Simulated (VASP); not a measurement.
## Bi: relaxation of cell and atoms with PBEsol

Crystal: Bi.

```
Bi
1.0
     2.26226    1.30612    3.88430
    -2.26226    1.30612    3.88430
     0.00000   -2.61224    3.88430
Bi
2
Cartesian
  0.0000 0.0000 2.7582
  0.0000 0.0000 8.8947
```

```
Program                : VASP 6.6.1
Task                   : relaxation of cell and atoms
Functional             : PBEsol
Potentials or basis    : VASP PAW PBE potentials, release 64 (Bi_d)
Cutoff                 : 500 eV
k mesh                 : 12 × 12 × 12
Occupations            : fermi-dirac, width 0.15 eV
Spin                   : no spin polarisation
Dipole correction      : no
Second try             : timeout
Further INCAR settings : ALGO = Normal; EDIFF = 1e-07; IBRION = 2; EDIFFG = -0.001; NSW = 80; ISIF = 3
```

The relaxed volume is 34.27 Å³/atom. The relaxed cell is a = 4.666 Å, b = 4.666 Å, c = 4.666 Å, α = 58.01°, β = 58.01°, γ = 58.01°, the space group after relaxing (to 0.1 Å) is R-3m (No. 166) and the energy gained by relaxing is 0.3 meV/atom. The ionic steps are 8, the pressure after relaxing is 0.0 GPa and the band gap on the k mesh is zero (bands 15 and 16 overlap by 0.22 eV).

Step by step:
```tsv
step	energy change (eV)	largest force (eV/Å)	pressure (GPa)	volume (Å³)
1	0.0000	0.0455	-0.02	68.86
2	-0.0002	0.0338	-0.03	68.82
3	-0.0004	0.0001	-0.05	68.69
4	-0.0004	0.0032	-0.05	68.68
5	-0.0005	0.0047	0.08	68.47
6	-0.0005	0.0033	0.03	68.55
7	-0.0005	0.0016	0.01	68.54
8	-0.0005	0.0004	0.00	68.54
```

Final structure:
```yaml
crystal:
  lattice:
    - [2.26228, 1.30613, 3.86586]
    - [-2.26228, 1.30613, 3.86586]
    - [0.00000, -2.61226, 3.86586]
  atoms:
    - { symbol: Bi, position: [0.23766, 0.23766, 0.23766] }
    - { symbol: Bi, position: [0.76234, 0.76234, 0.76234] }
```

Levels at points of the mesh, in eV from the Fermi level:
| k point | band 11 | band 12 | band 13 | band 14 | band 15 | band 16 | band 17 | band 18 | band 19 |
| --- | --- | --- | --- | --- | --- | --- | --- | --- | --- |
| (0.00, 0.00, 0.00) | -13.26 | -7.44 | -1.55 | -1.29 | -1.29 | 2.76 | 3.03 | 3.03 | 5.43 |
| (0.50, 0.00, 0.00) | -11.22 | -10.71 | -1.15 | -1.02 | -0.33 | -0.30 | 0.29 | 0.69 | 7.69 |
| (0.50, 0.50, 0.00) | -11.35 | -9.46 | -4.95 | -3.19 | -3.05 | 2.39 | 5.03 | 5.34 | 6.98 |
| (0.50, 0.50, 0.50) | -11.78 | -10.25 | -0.86 | -0.55 | -0.55 | 0.44 | 0.44 | 0.48 | 7.26 |

It took 2.5 min on 8 MPI ranks on Intel(R) Xeon(R) Platinum 8375C CPU @ 2.90GHz (Ice Lake), on a shared host, peak memory 0.38 GiB a rank.

Caveat: the PAW data sets were made with another functional, which shifts forces and pressure a little; spin-orbit coupling is left out, which moves the levels of the heavy elements.
